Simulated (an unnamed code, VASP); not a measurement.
NaHg2: VASP beside the unnamed code

POSCAR

```
NaHg2
1.0
    5.0290000000      0.0000000000      0.0000000000
   -2.5145000000      4.3552417600      0.0000000000
    0.0000000000      0.0000000000      3.2304000000
Na Hg
1 2
Direct
    0.0000000000      0.0000000000      0.0000000000
    0.3333333300      0.6666666700      0.5000000000
    0.6666666700      0.3333333300      0.5000000000
```

Contents of INCAR.step1:

```
PREC     = Accurate       # precision mode
ENCUT    = 600            # plane-wave cutoff, eV
ISMEAR   = -1             # smearing method
SIGMA    = 0.1            # smearing width, eV
LREAL    = False          # projectors in reciprocal space
LASPH    = True           # aspherical terms in the spheres
NELM     = 80             # most SCF steps
GGA      = PE             # functional
ALGO     = Normal         # electronic algorithm
EDIFF    = 1E-4           # SCF threshold, eV
LWAVE    = True           # write WAVECAR
LCHARG   = False          # write CHGCAR
```

The input INCAR.step2:

```
PREC     = Accurate       # precision mode
ENCUT    = 600            # plane-wave cutoff, eV
EDIFF    = 1E-7           # SCF threshold, eV
ISMEAR   = -1             # smearing method
SIGMA    = 0.1            # smearing width, eV
LREAL    = False          # projectors in reciprocal space
LASPH    = True           # aspherical terms in the spheres
NELM     = 80             # most SCF steps
ALGO     = Normal         # electronic algorithm
ISIF     = 3              # what is computed and relaxed
LWAVE    = False          # write WAVECAR
LCHARG   = False          # write CHGCAR
METAGGA  = R2SCAN         # meta-GGA
LMIXTAU  = True         
IBRION   = 2              # ionic algorithm
NSW      = 80             # ionic steps
EDIFFG   = -0.01          # ionic threshold
ISTART   = 1
```

Contents of KPOINTS:

```
Automatic mesh
0
Gamma
  7 7 10
```

Input for the unnamed code:

```yaml
crystal:
  lattice:
    - [5.029, 0.0, 0.0]
    - [-2.5145, 4.35524176, 0.0]
    - [0.0, 0.0, 3.2304]
  atoms:
    - { symbol: Na, position: [0.0, 0.0, 0.0] }
    - { symbol: Hg, position: [0.33333333, 0.66666667, 0.5] }
    - { symbol: Hg, position: [0.66666667, 0.33333333, 0.5] }
  symmetry: { tolerance: 0.0003 }
hamiltonian:
  xc: r2scan
  pseudopotentials: { kind: paw, paw: { folder: soft_1 } }
basis:
  ecutwfc: 500
magnetization:
  spin_polarized: false
scf:
  occupations: { method: fermi_dirac, width: 0.1 }
kpoints:
  mp_grid: { grid: [7, 7, 10], shift: [0, 0, 0] }
output:
  forces: true
  stress: true
  eigenvalues: true
relax:
  max_steps: 60
  cell: {}
```

Alike in both runs: task relaxation of cell and atoms; functional r2SCAN; k mesh 7 × 7 × 10; occupations fermi-dirac, width 0.1 eV; no spin polarisation.

|  | VASP | unnamed code |
| --- | --- | --- |
| version | VASP 6.6.1 | unnamed code |
| potentials or method | VASP PAW PBE potentials, release 64 (Na_pv, Hg) | PAW plane waves |
| plane-wave cutoff (eV) | 600 | 500 |
| valence electrons in the cell | 31 | 49 |

VASP gave:

- gap on the k mesh at the Fermi level, each at its own relaxed structure (eV): none
- relaxed volume (Å³/atom): 24.44
- relaxed length of the cell vector where the two differ most in proportion (Å): 3.283

Question: Estimate the unnamed code's values.

Answer: gap on the k mesh at the Fermi level, each at its own relaxed structure (eV): none; relaxed volume (Å³/atom): 24.40; relaxed length of the cell vector where the two differ most in proportion (Å): 3.289.

VASP's potentials were made for PBE, not for r2SCAN. A gap of «none» marks a metal or a gap that the smearing closes. VASP's potentials hold 31 valence electrons a cell and the unnamed code's 49, so a difference there can come from the potentials and not from the codes.

Neither program's run includes spin-orbit coupling.

How long it took:

- unnamed code: 31 s of wall time on 2 threads of an Arm Neoverse V2, started by `dft run input.yaml --threads 2 --pin off --max-ram 5632MiB --backend cpu --events-out ev --progress --plain --runs-dir out`.

Each run was timed once on a shared host, so it is rough. The unnamed code's time covers its whole relaxation, of 5 steps. The unnamed code was a development build. These times show the scale of the cost.
